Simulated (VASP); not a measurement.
Crystal: TiB2.

```
Ti B
1.0
     3.02920    0.00000    0.00000
    -1.51460    2.62336    0.00000
     0.00000    0.00000    3.22840
Ti B
1 2
Direct
  0.00000 0.00000 0.00000
  0.66667 0.33333 0.50000
  0.33333 0.66667 0.50000
```

Program: VASP 6.6.1. Alike in all runs: task single point; no spin polarisation; cell as given; smearing fermi-dirac 0.05 eV.

Order these runs on this cell by their pressure, lowest first.
A. level PBEsol-based screened hybrid with 25 % exact exchange; potentials or basis VASP PAW PBE potentials, release 64 (Ti_sv, B); k mesh 5 × 5 × 4; cutoff (eV) 520; grid for exact exchange (PRECFOCK) Normal; share of exact exchange 0.25; screening parameter 0.207 1/Å
B. level LDA+U; potentials or basis VASP PAW LDA potentials, release 64 (Ti_sv, B_h); U Ti d U = 2.0 eV; k mesh 10 × 10 × 8; cutoff (eV) 1230
C. level r2SCANh; potentials or basis VASP PAW PBE potentials, release 64 (Ti_sv, B); k mesh 5 × 5 × 4; cutoff (eV) 520; grid for exact exchange (PRECFOCK) Normal; share of exact exchange 0.1
D. level LDA+U; potentials or basis VASP PAW LDA potentials, release 64 (Ti_sv, B_h); U Ti d U = 3.0 eV; k mesh 10 × 10 × 8; cutoff (eV) 1230
E. level HF; potentials or basis VASP PAW PBE potentials, release 64 (Ti_sv, B); k mesh 5 × 5 × 4; cutoff (eV) 520; grid for exact exchange (PRECFOCK) Normal; share of exact exchange 1

A (-8.4 GPa), B (-6.7 GPa), D (-4.7 GPa), C (-2.3 GPa), E (1.8 GPa).

Caveats: some runs use coarse meshes; the PAW data sets were made with another functional, which shifts forces and pressure a little (at least some runs); the cell stands under tension (at least some runs); U without spin polarisation on a metal has little footing (at least some runs); the U is typed as a test and isn't derived for this compound (at least some runs).

Run times: 5 timed runs behind this (inputs of 3 atoms) took 47 s to 36 min of wall time each (median 24 min), on one MPI rank of AMD EPYC 7R43 (Zen 3) or AMD EPYC 9R45 (Zen 5). Among them: LDA+U single point (2 runs), 47 to 56 s each; r2SCANh single point, 30 min; HF single point, 36 min. Launch command: `mpirun -np 1 vasp_std > vasp.out`. Each time covers all that its run computed. The hosts were shared, so the times are rough.
